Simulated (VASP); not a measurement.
# BN (P6_3/mmc) in VASP: relaxation of cell and atoms with PBE

Aim: the relaxation of cell and atoms of BN with PBE.

All numbers are computed with VASP 6.6.1; they aren't measurements. Logs are shortened: lines on timing, memory, paths and dates and some standing lists are left out, and cuts for length are marked.

### 1 The cell of the first run

The structure is hexagonal, space group P6_3/mmc (No. 194). The conventional cell has a = 2.506 Å, b = 2.506 Å, c = 6.614 Å, α = 90.00°, β = 90.00°, γ = 120.00°. Within 1.9 Å of B (site symmetry -6m2) lie 3 N at 1.45 Å. N (site symmetry -6m2) has 3 B at 1.45 Å within 1.9 Å.

### 2 Relaxation of cell and atoms, PBE

INCAR reads:

```
PREC = Accurate
ENCUT = 1330
EDIFF = 1E-7
ISMEAR = 0
SIGMA = 0.02
LREAL = False
LASPH = True
NELM = 120
ALGO = Normal
ISIF = 3
LWAVE = False
LCHARG = False
GGA = PE
IBRION = 2
NSW = 70
EDIFFG = -0.005
GGA_COMPAT = False
NELMIN = 4
```

KPOINTS reads:

```
regular mesh
0
Gamma
  12 12 4
```

POSCAR reads:

```
BN
1.0
    2.5064254169      0.0000000000      0.0000000000
   -1.2532127085      2.1706280837      0.0000000000
    0.0000000000      0.0000000000      6.6141240277
B N
2 2
Direct
    0.3333333333      0.6666666667      0.2500000000
    0.6666666667      0.3333333333      0.7500000000
    0.3333333333      0.6666666667      0.7500000000
    0.6666666667      0.3333333333      0.2500000000
```

Potentials or basis: VASP PAW PBE potentials, release 64 (B_h, N_h).

Launch:

```
> cat potpaw_PBE.64/B_h/POTCAR potpaw_PBE.64/N_h/POTCAR > POTCAR
> mpirun -np 1 vasp_std > vasp.out
```

OUTCAR:

```text
PREC = Accurate
   ENCUT = 1330
   EDIFF = 1E-7
   ISMEAR = 0
   LREAL = False
   LASPH = True
   NELM = 120
   ISIF = 3
   GGA = PE
   IBRION = 2
   NSW = 70
   EDIFFG = -0.005
   NELMIN = 4

 ion  position               nearest neighbor table
   1  0.333  0.667  0.250-   4 1.45   4 1.45   4 1.45
   2  0.667  0.333  0.750-   3 1.45   3 1.45   3 1.45
   3  0.333  0.667  0.750-   2 1.45   2 1.45   2 1.45
   4  0.667  0.333  0.250-   1 1.45   1 1.45   1 1.45

  LATTYP: Found a hexagonal cell.
 ALAT       =     2.5064254169
 C/A-ratio  =     2.6388672821

  Lattice vectors:

 A1 = (   2.5064254169,   0.0000000000,   0.0000000000)
 A2 = (  -1.2532127085,   2.1706280837,   0.0000000000)
 A3 = (   0.0000000000,   0.0000000000,   6.6141240277)

Analysis of symmetry for initial positions (statically):
=====================================================================
 Subroutine PRICEL returns:
 Original cell was already a primitive cell.

 Routine SETGRP: Setting up the symmetry group for a
 hexagonal supercell.

 Subroutine GETGRP returns: Found 24 space group operations
 (whereof 12 operations were pure point group operations)
 out of a pool of 24 trial point group operations.

The static configuration has the point symmetry D_3d.
 The point group associated with its full space group is D_6h.

Analysis of symmetry for dynamics (positions and initial velocities):
=====================================================================
 Subroutine PRICEL returns:
 Original cell was already a primitive cell.

 Routine SETGRP: Setting up the symmetry group for a
 hexagonal supercell.

 Subroutine GETGRP returns: Found 24 space group operations
 (whereof 12 operations were pure point group operations)
 out of a pool of 24 trial point group operations.

The dynamic configuration has the point symmetry D_3d.
 The point group associated with its full space group is D_6h.

 Subroutine INISYM returns: Found 24 space group operations
 (whereof 12 operations are pure point group operations),
 and found     1 'primitive' translations

----------------------------------------------------------------------------------------

                                     Primitive cell

  volume of cell :      35.9843

  direct lattice vectors                    reciprocal lattice vectors
     2.506425417  0.000000000  0.000000000     0.398974569  0.230348075  0.000000000
    -1.253212708  2.170628084  0.000000000     0.000000000  0.460696149  0.000000000
     0.000000000  0.000000000  6.614124028     0.000000000  0.000000000  0.151191601

  length of vectors
     2.506425417  2.506425417  6.614124028     0.460696149  0.460696149  0.151191601

  position of ions in fractional coordinates (direct lattice)
     0.333333333  0.666666667  0.250000000
     0.666666667  0.333333333  0.750000000
     0.333333333  0.666666667  0.750000000
     0.666666667  0.333333333  0.250000000

  ion indices of the primitive-cell ions
   primitive index   ion index
                 1           1
                 2           2
                 3           3
                 4           4

----------------------------------------------------------------------------------------

 KPOINTS: regular mesh

Automatic generation of k-mesh.
 Grid dimensions read from file:
 generate k-points for:   12   12    4

 Generating k-lattice:

  Cartesian coordinates                     Fractional coordinates (reciprocal lattice)
     0.033247881  0.019195673  0.000000000     0.083333333  0.000000000  0.000000000
     0.000000000  0.038391346  0.000000000     0.000000000  0.083333333  0.000000000
     0.000000000  0.000000000  0.037797900     0.000000000  0.000000000  0.250000000

  Length of vectors
     0.038391346  0.038391346  0.037797900

  Shift w.r.t. Gamma in fractional coordinates (k-lattice)
     0.000000000  0.000000000  0.000000000

 Subroutine IBZKPT returns following result:
 ===========================================

 Found     57 irreducible k-points:

 Following reciprocal coordinates:
            Coordinates               Weight
  0.000000  0.000000  0.000000      1.000000
  0.083333 -0.000000  0.000000      6.000000
  0.166667  0.000000  0.000000      6.000000
  0.250000 -0.000000  0.000000      6.000000
  0.333333 -0.000000  0.000000      6.000000
  0.416667 -0.000000  0.000000      6.000000
[... 16 lines left out ...]
  0.250000 -0.000000  0.250000     12.000000
  0.333333 -0.000000  0.250000     12.000000
 [... further k-points ...]
   k-points           NKPTS =     57   k-points in BZ     NKDIM =     57   number of bands    NBANDS=     12
   number of dos      NEDOS =    301   number of ions     NIONS =      4
   total plane-waves  NPLWV =  72000
   dimension x,y,z NGX =    30 NGY =   30 NGZ =   80
   dimension x,y,z NGXF=    60 NGYF=   60 NGZF=  160
   ions per type =               2   2
   NGX,Y,Z   is equivalent  to a cutoff of  19.90, 19.90, 20.11 a.u.
   NGXF,Y,Z  is equivalent  to a cutoff of  39.80, 39.80, 40.22 a.u.
 SYSTEM =  unknown system
   PREC   = accura    normal or accurate (medium, high low for compatibility)
   ISTART =      0    job   : 0-new  1-cont  2-samecut
   ICHARG =      2    charge: 1-file 2-atom 10-const
   ISPIN  =      1    spin polarized calculation?
   LNONCOLLINEAR =      F non collinear calculations
   LSORBIT =      F    spin-orbit coupling
   LASPH  =      T    aspherical Exc in radial PAW
   ENCUT  = 1330.0 eV  97.75 Ry    9.89 a.u.   7.45  7.45 19.67*2*pi/ulx,y,z
   NELM   =    120;   NELMIN=  4; NELMDL= -5     # of ELM steps
   EDIFF  = 0.1E-06   stopping-criterion for ELM
   LREAL  =      F    real-space projection
   EDIFFG = -.5E-02   stopping-criterion for IOM
   NSW    =     70    number of steps for IOM
   IBRION =      2    ionic relax: 0-MD 1-quasi-New 2-CG
   NFREE  =      1    steps in history (QN), initial steepest desc. (CG)
   ISIF   =      3    stress and relaxation
   ISYM   =      2    0-nonsym 1-usesym 2-fastsym
   POTIM  = 0.5000    time-step for ionic-motion
   TEBEG  =    0.0;   TEEND  =   0.0 temperature during run
   PSTRESS=    0.0 pullay stress
   NELECT =      16.0000    total number of electrons
   NUPDOWN=      -1.0000    fix difference up-down
   EMIN   =  10.00;   EMAX   =-10.00  energy-range for DOS
   EFERMI =   0.00;   METHOD = LEGACY
   ISMEAR =     0;   SIGMA  =   0.02  broadening in eV -4-tet -1-fermi 0-gaus
   EFERMI_NEDOS =   21; number of points for ismear=-14 and -15
   IALGO  =     38    algorithm
   IMIX   =      4    mixing-type and parameters
     AMIX     =   0.40;   BMIX     =  1.00
     AMIX_MAG =   1.60;   BMIX_MAG =  1.00
  volume/ion in A,a.u.               =       9.00        60.71
  Fermi-wavevector in a.u.,A,eV,Ry     =   1.249522  2.361255 21.242854  1.561306
  Thomas-Fermi vector in A             =   2.383559
   LORBIT       =      0    0 simple, 1 ext, 2 COOP (PROOUT), +10 PAW based schemes
   GGA     = PE    functional components
   LHFCALC =     F    Hartree Fock is set to
   AEXX    =    0.0000 exact exchange contribution
   IVDW    =     0    specifies the selected vdW correction
   LEPSILON=     F    determine dielectric tensor
   LRPA    =     F    only Hartree local field effects (RPA)
 conjugate gradient relaxation of ions
 non-spin polarized calculation
 Gauss-broadening in eV      SIGMA  =   0.02
  energy-cutoff  :     1330.00
  volume of cell :       35.98
 maximum number of plane-waves:      3999
 NGX is ok and might be reduce to    30

--------------------------------------- Ionic step        1  -------------------------------------------

 number of electron      16.0000000 magnetization

 Free energy of the ion-electron system (eV)
  ---------------------------------------------------
  ext. energy  EPLUGINS =         0.00000000
  ---------------------------------------------------
  free energy    TOTEN  =       -35.19974382 eV

  energy without entropy =      -35.19974382  energy(sigma->0) =      -35.19974382

------------------------ aborting loop because EDIFF is reached ----------------------------------------

  FORCE on cell =-STRESS in cart. coord.  units (eV):
  Direction    XX          YY          ZZ          XY          YZ          ZX
  --------------------------------------------------------------------------------------
  -------------------------------------------------------------------------------------
  Total        0.5025567      0.5025567      0.6484929     -0.0000000     -0.0000000     -0.0000000
  in kB       22.3760328     22.3760328     28.8737562     -0.0000000     -0.0000000     -0.0000000
  external PRESSURE =      24.5419406 kB  Pullay stress =       0.0000000 kB

 VOLUME and BASIS-vectors are now :
 -----------------------------------------------------------------------------
  energy-cutoff  :     1330.00
  volume of cell :       35.98
      direct lattice vectors                 reciprocal lattice vectors
     2.506425417  0.000000000  0.000000000     0.398974569  0.230348075  0.000000000
    -1.253212708  2.170628084  0.000000000     0.000000000  0.460696149  0.000000000
     0.000000000  0.000000000  6.614124028     0.000000000  0.000000000  0.151191601
[... 1005 lines left out ...]
 POSITION                                       TOTAL-FORCE (eV/Angst)
 -----------------------------------------------------------------------------------
     -0.00000      1.46002      2.06039         0.000000      0.000000      0.000000
      1.26442      0.73001      6.18116        -0.000000      0.000000      0.000000
     -0.00000      1.46002      6.18116         0.000000     -0.000000      0.000000
      1.26442      0.73001      2.06039        -0.000000      0.000000      0.000000
 -----------------------------------------------------------------------------------
    total drift:                                0.000000     -0.000000      0.000000

  FREE ENERGIE OF THE ION-ELECTRON SYSTEM (eV)
  ---------------------------------------------------
  free  energy   TOTEN  =       -35.2353734154 eV

  energy  without entropy=      -35.2353734154  energy(sigma->0) =      -35.23537342

--------------------------------------- Ionic step        9  -------------------------------------------

 number of electron      16.0000000 magnetization

 Free energy of the ion-electron system (eV)
  ---------------------------------------------------
  ext. energy  EPLUGINS =         0.00000000
  ---------------------------------------------------
  free energy    TOTEN  =       -35.24686524 eV

  energy without entropy =      -35.24686524  energy(sigma->0) =      -35.24686524

 E-fermi :   1.8377     XC(G=0):  -8.8458

 val. band max:        1.7297495595   @ k =   0.3333   0.3333   0.5000
 cond. band min:       6.2054448203   @ k =   0.0000   0.0000   0.0000
 fundamental gap:      4.4756952608
 Fermi energy:         1.8377416426

 k-point     1 :       0.0000    0.0000    0.0000
  band No.  band energies     occupation
      1     -15.9118      2.00000
      2     -15.8558      2.00000
      3      -3.8263      2.00000
      4      -3.0871      2.00000
      5       0.3769      2.00000
      6       0.3769      2.00000
      7       0.3810      2.00000
      8       0.3810      2.00000
      9       6.2054      0.00000
     10       9.8252      0.00000
     11      13.2523      0.00000
     12      13.2523      0.00000
[... 367 lines left out ...]
 POSITION                                       TOTAL-FORCE (eV/Angst)
 -----------------------------------------------------------------------------------
     -0.00000      1.45014      2.01763         0.000000     -0.000000      0.000000
      1.25586      0.72507      6.05290        -0.000000     -0.000000      0.000000
     -0.00000      1.45014      6.05290        -0.000000     -0.000000      0.000000
      1.25586      0.72507      2.01763         0.000000      0.000000      0.000000
 -----------------------------------------------------------------------------------
    total drift:                                0.000000     -0.000000      0.000000

  FREE ENERGIE OF THE ION-ELECTRON SYSTEM (eV)
  ---------------------------------------------------
  free  energy   TOTEN  =       -35.2468652392 eV

  energy  without entropy=      -35.2468652392  energy(sigma->0) =      -35.24686524

 reached required accuracy - stopping structural energy minimisation
```

Wall time 5.8 min (1 thread of Intel Xeon 6975P-C (Granite Rapids), shared host); peak memory 0.31 GiB.

Results:

- Free energy: -35.2469 eV
- Relaxed volume: 11.02 Å³/atom
- Relaxed cell: a = 2.512 Å, b = 2.512 Å, c = 8.071 Å, α = 90.00°, β = 90.00°, γ = 120.00°
- Space group after relaxing (to 0.1 Å): P6_3/mmc (No. 194)
- Energy gained by relaxing: 11.8 meV/atom
- Ionic steps: 9
- Pressure after relaxing: 0.0 GPa
- Band gap on the k mesh: 4.48 eV (least direct gap 4.66 eV)

Step by step:
```tsv
step	energy change (eV)	largest force (eV/Å)	pressure (GPa)	volume (Å³)
1	0.0000	0.0000	2.45	35.98
2	-0.0021	0.0000	-1.91	36.71
3	-0.0034	0.0000	-0.26	36.43
4	-0.0090	0.0000	-0.23	36.76
5	-0.0222	0.0000	-0.10	37.74
6	-0.0376	0.0000	0.31	39.70
7	-0.0459	0.0000	1.32	43.59
8	-0.0356	0.0000	-3.84	45.64
9	-0.0471	0.0000	-0.02	44.09
```

Final structure:
```
CELL_PARAMETERS angstrom
2.51172 0.00000 0.00000
-1.25586 2.17521 0.00000
0.00000 0.00000 8.07053
ATOMIC_POSITIONS crystal
B 0.33333 0.66667 0.25000
B 0.66667 0.33333 0.75000
N 0.33333 0.66667 0.75000
N 0.66667 0.33333 0.25000
```

Levels at points of the mesh, in eV from the valence-band top:
```
           k point  band 4  band 5  band 6  band 7  band 8  band 9  band 10  band 11  band 12
(0.00, 0.00, 0.00)   -4.82   -1.35   -1.35   -1.35   -1.35    4.48     8.10    11.52    11.52
(0.50, 0.00, 0.00)   -8.84   -4.12   -4.12   -1.05   -0.75    4.54     5.07     9.43     9.89
(0.00, 0.00, 0.50)   -5.21   -1.35   -1.35   -1.35   -1.35    5.89     5.89    11.53    11.53
(0.50, 0.00, 0.50)   -8.85   -4.12   -4.12   -0.90   -0.90    4.77     4.77     9.72     9.72
```

Caveat: the volume moved by over 15 % at a fixed basis, so the end points are rough; this functional lacks dispersion, which binds layers or chains, so the pressure and a relaxed spacing across them are unreliable. A k mesh can miss the band edges.
